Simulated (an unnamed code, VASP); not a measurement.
# CsRe in VASP and in the unnamed code

```
Cs Re
1.0
     0.00000    3.12704    3.12704
     3.12704    0.00000    3.12704
     3.12704    3.12704    0.00000
Cs Re
1 1
Direct
  0.25000 0.25000 0.25000
  0.50000 0.50000 0.50000
```

Change from the starting cell: species swapped into the ZnTe type (F-43m, No. 216).

Alike in both runs: functional PBE; k mesh 14 × 14 × 14; occupations gaussian, width 0.1 eV; no spin polarisation.

The unnamed code relaxed the structure, and its values are those at the end. VASP's run is a single point on that final structure, the one shown.

|  | VASP | unnamed code |
| --- | --- | --- |
| version | VASP 6.6.1 | unnamed code |
| potentials or method | VASP PAW PBE potentials, release 64 (Cs_sv, Re_sv_GW) | scalar-relativistic, plane waves, PAW |
| plane-wave cutoff (eV) | 560 | 420 |
| valence electrons in the cell | 24 | 24 |

|  | VASP | unnamed code | unnamed code less VASP |
| --- | --- | --- | --- |
| gap on the k mesh at the Fermi level (eV) | none | none | - |
| pressure (GPa) | 1.8 | 0.0 | -1.83 |

A gap of «none» marks a metal or a gap that the smearing closes.

Neither program's run includes spin-orbit coupling.

How long it took:

|  | VASP | unnamed code |
| --- | --- | --- |
| wall time | not given | 46 s |
| run on | 1 core | 1 thread |
| processor | AMD EPYC 7R13 (Zen 3) | AMD EPYC 9R45 (Zen 5) |
| launch command | `mpirun -np 1 vasp_std > vasp.out` | `dft run input.yaml --threads 1 --pin off --max-ram 2048MiB --backend cpu --events-out ev --progress --plain --runs-dir out` |

Each time is that of a single run on a host shared with other jobs, which can slow it. The unnamed code's time covers its whole relaxation, of 7 steps. The unnamed code was a development build.
